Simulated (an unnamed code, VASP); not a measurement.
# Two plane-wave programs on HfPdSe4

```
Hf Pd Se
1.0
     3.56865    0.00000    0.00000
    -1.78432    3.09054    0.00000
     0.00000    0.00000   13.49860
Hf Pd Se
1 1 4
Direct
  0.00000 0.00000 0.00000
  0.00000 0.00000 0.50000
  0.66667 0.33333 0.87191
  0.66667 0.33333 0.37710
  0.33333 0.66667 0.62290
  0.33333 0.66667 0.12809
```

Change from the starting cell: species swapped into the TaTiTe4 type (P-3m1, No. 164).

Alike in both runs: task relaxation of cell and atoms; functional PBE; k mesh 6 × 6 × 2; occupations gaussian, width 0.1 eV; no spin polarisation.

```csv
,VASP,unnamed code
version,VASP 6.6.1,unnamed code
potentials or method,"VASP PAW PBE potentials, release 64 (Hf_pv, Pd, Se)","scalar-relativistic, plane waves, PAW"
plane-wave cutoff (eV),600,420
valence electrons in the cell,44,108
```

The unnamed code gave:

* gap on the k mesh at the Fermi level, each at its own relaxed structure (eV): 0.53
* relaxed volume (Å³/atom): 26.79
* relaxed length of the cell vector where the two differ most in proportion (Å): 13.114

Q: Estimate VASP's values.

A: gap on the k mesh at the Fermi level, each at its own relaxed structure (eV): 0.53; relaxed volume (Å³/atom): 26.73; relaxed length of the cell vector where the two differ most in proportion (Å): 13.082.

VASP's potentials hold 44 valence electrons a cell and the unnamed code's 108, so a difference there can come from the potentials and not from the codes.

Spin-orbit coupling is off throughout.

How long it took:

|  | VASP | unnamed code |
| --- | --- | --- |
| wall time | not given | 23 s |
| run on | 1 core | 1 thread |
| processor | Intel Xeon 6975P-C (Granite Rapids) | AMD EPYC 9R45 (Zen 5) |
| launch command | `mpirun -np 1 vasp_std > vasp.out` | `dft run input.yaml --threads 1 --pin off --max-ram 2560MiB --backend cpu --events-out ev --progress --plain --runs-dir out` |

Each time is that of a single run on a host shared with other jobs, which can slow it. The unnamed code's time covers its whole relaxation, of 5 steps. The unnamed code was a development build.
